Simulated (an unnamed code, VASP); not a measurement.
**One calculation of Pb, two programs**

INCAR

```
SYSTEM = Pb
  PREC = Accurate
  ENCUT = 520
  EDIFF = 1E-6
  ISMEAR = 0
  SIGMA = 0.15
  LREAL = .False.
  LASPH = .True.
  NELM = 80
  ALGO = Fast
  ISIF = 2
  LWAVE = .False.
  LCHARG = .False.
  GGA = CA
  NBANDS = 13
```

KPOINTS

```
regular mesh
0
Gamma
  18 18 18
  0 0 0
```

Contents of POSCAR:

```
Pb
1.0
   -1.8806765884      1.8806765884      1.9301680775
    1.8806765884     -1.8806765884      1.9301680775
    1.8806765884      1.8806765884     -1.9301680775
Pb
1
Direct
    0.0000000000      0.0000000000      0.0000000000
```

Input for the unnamed code:

```yaml
crystal:
  lattice:
    - [-1.8806765884, 1.8806765884, 1.9301680775]
    - [1.8806765884, -1.8806765884, 1.9301680775]
    - [1.8806765884, 1.8806765884, -1.9301680775]
  atoms:
    - { symbol: Pb, position: [0.0, 0.0, 0.0] }
basis:
  ecutwfc: 420
kpoints:
  mp_grid: { grid: [18, 18, 18] }
hamiltonian:
  xc: lda
scf:
  occupations: { method: gaussian, width: 0.15 }
output:
  forces: true
  stress: true
  eigenvalues: true
```

Change from the starting cell: strain -0.050 along x and y, -0.025 along z, atoms carried along.

Alike in both runs: task single point; functional LDA; k mesh 18 × 18 × 18; occupations gaussian, width 0.15 eV; no spin polarisation.

```csv
,VASP,unnamed code
version,VASP 6.6.1,unnamed code
potentials or method,"VASP PAW LDA potentials, release 64 (Pb_d)","scalar-relativistic, plane waves, PAW"
plane-wave cutoff (eV),520,420
valence electrons in the cell,14,14
```

VASP gave:

* gap on the k mesh at the Fermi level (eV): none
* pressure (GPa): 3.5
* traceless stress, the component that is largest in VASP (GPa): 0.40

Problem. Estimate the unnamed code's values.

Solution. gap on the k mesh at the Fermi level (eV): none; pressure (GPa): 3.4; traceless stress, the component that is largest in VASP (GPa): 0.41.

LDA's correlation is that of Perdew and Zunger in VASP and of Perdew and Wang (1992) in the unnamed code. A gap of «none» marks a metal or a gap that the smearing closes.

Spin-orbit coupling is off throughout.
